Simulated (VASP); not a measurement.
Input of a VASP 6.6.1 run:

POSCAR

```
BP
1.0
    0.0000000000      2.2690000000      2.2690000000
    2.2690000000      0.0000000000      2.2690000000
    2.2690000000      2.2690000000      0.0000000000
B P
1 1
Direct
    0.0000000000      0.0000000000      0.0000000000
    0.2500000000      0.2500000000      0.2500000000
```

Contents of INCAR.step1:

```
PREC     = Accurate       # precision mode
ENCUT    = 500            # plane-wave cutoff, eV
EDIFF    = 1E-8           # SCF threshold, eV
ISMEAR   = 0              # smearing method
SIGMA    = 0.01           # smearing width, eV
LREAL    = F              # projectors in reciprocal space
LASPH    = T              # aspherical terms in the spheres
NELM     = 80             # most SCF steps
ALGO     = Normal         # electronic algorithm
LWAVE    = T              # write WAVECAR
LCHARG   = F              # write CHGCAR
GGA      = PE             # functional
```

INCAR.step2

```
PREC     = Accurate       # precision mode
ENCUT    = 500            # plane-wave cutoff, eV
EDIFF    = 1E-8           # SCF threshold, eV
ISMEAR   = 0              # smearing method
SIGMA    = 0.01           # smearing width, eV
LREAL    = F              # projectors in reciprocal space
LASPH    = T              # aspherical terms in the spheres
NELM     = 1              # most SCF steps
ALGO     = Exact          # electronic algorithm
LWAVE    = T              # write WAVECAR
LCHARG   = F              # write CHGCAR
GGA      = PE             # functional
NBANDS   = 1831           # bands
LOPTICS  = T              # frequency-dependent dielectric function
ISTART   = 1
```

Contents of INCAR.step3:

```
PREC     = Accurate       # precision mode
ENCUT    = 500            # plane-wave cutoff, eV
EDIFF    = 1E-8           # SCF threshold, eV
ISMEAR   = 0              # smearing method
SIGMA    = 0.01           # smearing width, eV
LREAL    = F              # projectors in reciprocal space
LASPH    = T              # aspherical terms in the spheres
ALGO     = EVGW0          # electronic algorithm
LWAVE    = F              # write WAVECAR
LCHARG   = F              # write CHGCAR
GGA      = PE             # functional
NELMGW   = 1            
NBANDS   = 1831           # bands
ENCUTGW  = 200            # cutoff of the response function
NOMEGA   = 96             # frequency points
PRECFOCK = Fast         
ISTART   = 1            
NBANDSGW = 12           
OMEGAMAX = 20
```

Contents of KPOINTS:

```
regular mesh
0
Gamma
  2 2 2
```

Potentials or basis: VASP PAW PBE potentials, release 64 (B_GW, P_GW).

Launch:

```sh
$ cat potpaw_PBE.64/B_GW/POTCAR potpaw_PBE.64/P_GW/POTCAR > POTCAR
$ cp INCAR.step1 INCAR
$ mpirun -np 1 vasp_std > vasp.out
$ cp INCAR.step2 INCAR
$ mpirun -np 1 vasp_std > vasp.out
$ cp INCAR.step3 INCAR
$ mpirun -np 1 vasp_std > vasp.out
```

(1) What does it give for the quasiparticle gap?

(2) Predict the least direct quasiparticle gap.

(3) Predict the least direct gap of the starting levels on the mesh.

(4) What does it give for the band gap of the starting levels on the mesh?

Results:

(1) 1.64 eV.

(2) 4.12 eV.

(3) 3.26 eV.

(4) 1.15 eV.

Caveat: the k points lie up to 1.20 Å⁻¹ apart, too coarse for converged energies, forces and pressures; bands, screening cutoff and mesh are small and nothing is extrapolated, so the quasiparticle values aren't converged.

The VASP run behind this (2 atoms in its input) took 29 s (wall time) on one MPI rank of Intel Xeon 6975P-C (Granite Rapids). The host was shared, so the time is rough.
